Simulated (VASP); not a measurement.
Wanted: the native input for a VASP 6.6.1 run.

* Task: relaxation of cell and atoms
* Functional: PBE
* Potentials or basis: VASP PAW PBE potentials, release 64 (W_sv)
* Cutoff: 500 eV
* k mesh: 13 × 13 × 13
* Occupations: fermi-dirac, width 0.05 eV
* Spin: no spin polarisation
* Dipole correction: no
* Further INCAR settings: ALGO = Normal; EDIFF = 1e-07; IBRION = 2; EDIFFG = -0.01; NSW = 80; ISIF = 3

The structure of W lies in POSCAR:

```
W
1.0
    2.7407020215     -0.0000000152     -0.0000000263
   -0.9135673262      2.5839586512     -0.0000000263
   -0.9135673262     -1.2919792876      2.2377738561
W
1
Direct
    0.0000000000      0.0000000000      0.0000000000
```

The input as run:

INCAR

```
SYSTEM = W
ALGO = Normal ; EDIFF = 1E-7
EDIFFG = -0.01 ; ENCUT = 500
GGA = PE ; GGA_COMPAT = .False.
IBRION = 2 ; ISIF = 3
ISMEAR = -1 ; LASPH = .True.
LCHARG = .False. ; LREAL = .False.
LWAVE = .False. ; NELM = 120
NELMIN = 4 ; NSW = 80
PREC = Accurate ; SIGMA = 0.05
```

KPOINTS

```
k-points
0
Gamma
  13 13 13
  0 0 0
```

Potentials or basis: VASP PAW PBE potentials, release 64 (W_sv).

Launch:

```console
$ cat potpaw_PBE.64/W_sv/POTCAR > POTCAR
$ mpirun -np 1 vasp_std > vasp.out
```

It gave:

The relaxed volume is 16.15 Å³/atom. The relaxed cell is a = 2.758 Å, b = 2.758 Å, c = 2.758 Å, α = 109.47°, β = 109.47°, γ = 109.47°. The space group after relaxing (to 0.1 Å) is Im-3m (No. 229), the energy gained by relaxing is 5.4 meV/atom and the ionic steps are 4. The pressure after relaxing is 0.0 GPa and the band gap on the k mesh is zero (bands 7 and 8 overlap by 5.60 eV).

Caveat: spin-orbit coupling is left out, which moves the levels of the heavy elements.

Wall time 37 s on 1 thread of Intel(R) Xeon(R) Processor (Emerald Rapids) (shared host), peak memory 0.14 GiB.
